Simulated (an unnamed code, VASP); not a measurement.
**Two plane-wave programs on Nb3Sn**

```
CELL_PARAMETERS angstrom
5.25857 0.00000 0.00000
0.00000 5.25857 0.00000
0.00000 0.00000 5.25857
ATOMIC_POSITIONS crystal
Nb 0.25000 0.00000 0.50000
Nb 0.50000 0.75000 0.00000
Nb 0.75000 0.00000 0.50000
Nb 0.50000 0.25000 0.00000
Nb 0.00000 0.50000 0.75000
Nb 0.00000 0.50000 0.25000
Sn 0.00000 0.00000 0.00000
Sn 0.50000 0.50000 0.50000
```

Alike in both runs: task relaxation of cell and atoms; functional PBEsol; k mesh 8 × 8 × 8; occupations fermi-dirac, width 0.15 eV; no spin polarisation.

|  | VASP | unnamed code |
| --- | --- | --- |
| version | VASP 6.6.1 | unnamed code |
| potentials or method | VASP PAW PBE potentials, release 64 (Nb_sv, Sn_d) | scalar-relativistic, plane waves, PAW |
| plane-wave cutoff (eV) | 600 | 420 |
| valence electrons in the cell | 106 | 106 |

```tsv
	VASP	unnamed code	unnamed code less VASP
gap on the k mesh at the Fermi level, each at its own relaxed structure (eV)	none	none	-
relaxed volume (Å³/atom)	18.19	18.20	+0.018
relaxed length of the cell vector where the two differ most in proportion (Å)	5.259	5.261	+0.0017
```

VASP's potentials were made for PBE, not for PBEsol. A gap of «none» marks a metal or a gap that the smearing closes.

Cost of the runs:

|  | VASP | unnamed code |
| --- | --- | --- |
| wall time | not given | 98 s |
| run on | 1 core | 2 threads |
| processor | AMD EPYC 7R43 (Zen 3) | AMD EPYC (Zen 3) |
| launch command | `mpirun -np 1 vasp_std > vasp.out` | `dft run input.yaml --threads 2 --pin off --max-ram 5120MiB --backend cpu --events-out ev --progress --plain --runs-dir out` |

Each run was timed once on a host shared with other jobs, which can slow it. The unnamed code's time covers its whole relaxation, of 4 steps. The unnamed code was a development build.
